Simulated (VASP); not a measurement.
## TlNiF4: single point with PBE

The system is TlNiF4.

```xyz
6
Lattice="3.5903 0.0000 0.0000 0.0000 3.5903 0.0000 0.0000 0.0000 6.3102" Properties=species:S:1:pos:R:3 pbc="T T T"
Tl    1.7952    1.7952    3.1551
Ni    0.0000    0.0000    0.0000
F     1.7952    0.0000    0.0000
F     0.0000    1.7952    0.0000
F     0.0000    0.0000    1.7271
F     0.0000    0.0000    4.5831
```

```yaml
Program: VASP 6.6.1
Task: single point
Functional: PBE
Potentials_or_basis: VASP PAW PBE potentials, release 64 (Tl_d, Ni_sv_GW, F)
Cutoff: 700 eV
k_mesh: 5 × 5 × 3
Occupations: fermi-dirac, width 0.1 eV
Spin: no spin polarisation
```

```
Pressure               : 16.5 GPa
Largest force          : 2.510 eV/Å
Band gap on the k mesh : zero (an odd number of electrons rules out a gap without spin polarisation)
```

Forces on the atoms (eV/Å):
```
Tl   0.000  0.000  0.000
Ni   0.000  0.000  0.000
F    0.000  0.000  0.000
F    0.000  0.000  0.000
F    0.000  0.000  2.510
F    0.000  0.000 -2.510
```

Stress tensor (GPa, compression positive):
```
16.22  0.00  0.00
 0.00 16.22  0.00
 0.00  0.00 16.96
```

Levels at points of the mesh, in eV from the Fermi level:
```
           k point  band 28  band 29  band 30  band 31  band 32  band 33
(0.00, 0.00, 0.00)    -1.47    -1.47    -1.46    -0.10     3.86     8.09
```

It took 73 s on 1 thread of Intel(R) Xeon(R) Platinum 8259CL CPU @ 2.50GHz (Skylake/Cascade Lake) (shared host), peak memory 0.26 GiB.

Caveat: the cell stands under pressure; spin-orbit coupling is left out, which moves the levels of the heavy elements; an odd number of electrons without spin polarisation forces a metal; a magnetic or distorted state may lie lower; the run has no spin polarisation; semilocal functionals often make such compounds metallic where correlation or magnetic order opens a gap, which also shifts bond lengths. Spin polarisation is off, so any magnetic state and its effect on volume and gap are missing.
